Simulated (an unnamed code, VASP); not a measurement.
**MoS2: VASP beside the unnamed code**

```
Mo S
1.0
     1.57647    0.91018    6.08648
    -1.57647    0.91018    6.08648
     0.00000   -1.82036    6.08648
Mo S
1 2
Direct
  0.00002 0.00002 0.00002
  0.75356 0.75356 0.75356
  0.57972 0.57972 0.57972
```

Change from the starting cell: strain +0.000 along x and y, +0.015 along z, atoms carried along.

Alike in both runs: task single point; functional PBE; dispersion D3(BJ); k mesh 12 × 12 × 12; occupations gaussian, width 0.05 eV; no spin polarisation.

```csv
,VASP,unnamed code
version,VASP 6.6.1,unnamed code
potentials or method,"VASP PAW PBE potentials, release 64 (Mo_sv, S)","scalar-relativistic, plane waves, PAW"
plane-wave cutoff (eV),520,420
valence electrons in the cell,26,26
```

```tsv
	VASP	unnamed code	unnamed code less VASP
gap on the k mesh at the Fermi level (eV)	0.86	0.85	-0.015
least direct gap on the mesh (eV)	1.81	1.80	-0.004
pressure (GPa)	-2.5	-2.4	+0.12
traceless stress, the component that is largest in VASP (GPa)	-2.01	-1.97	+0.037
rms of the force components (eV/Å)	0.200	0.194	-0.0057
```

Atom by atom the forces differ by 0.006 eV/Å (rms over components).

Time and hardware:

|  | VASP | unnamed code |
| --- | --- | --- |
| wall time | not given | 16 s |
| run on | 1 core | 2 threads |
| processor | AMD EPYC 9R45 (Zen 5) | Intel Xeon at 2.5 GHz (Skylake/Cascade Lake) |
| launch command | `mpirun -np 1 vasp_std > vasp.out` | `dft run input.yaml --threads 2 --pin off --max-ram 5120MiB --backend cpu --events-out ev --progress --plain --runs-dir out` |

Each time is that of a single run on a host shared with other jobs, which can slow it. A run may also have computed things that aren't shown. The unnamed code was a development build.
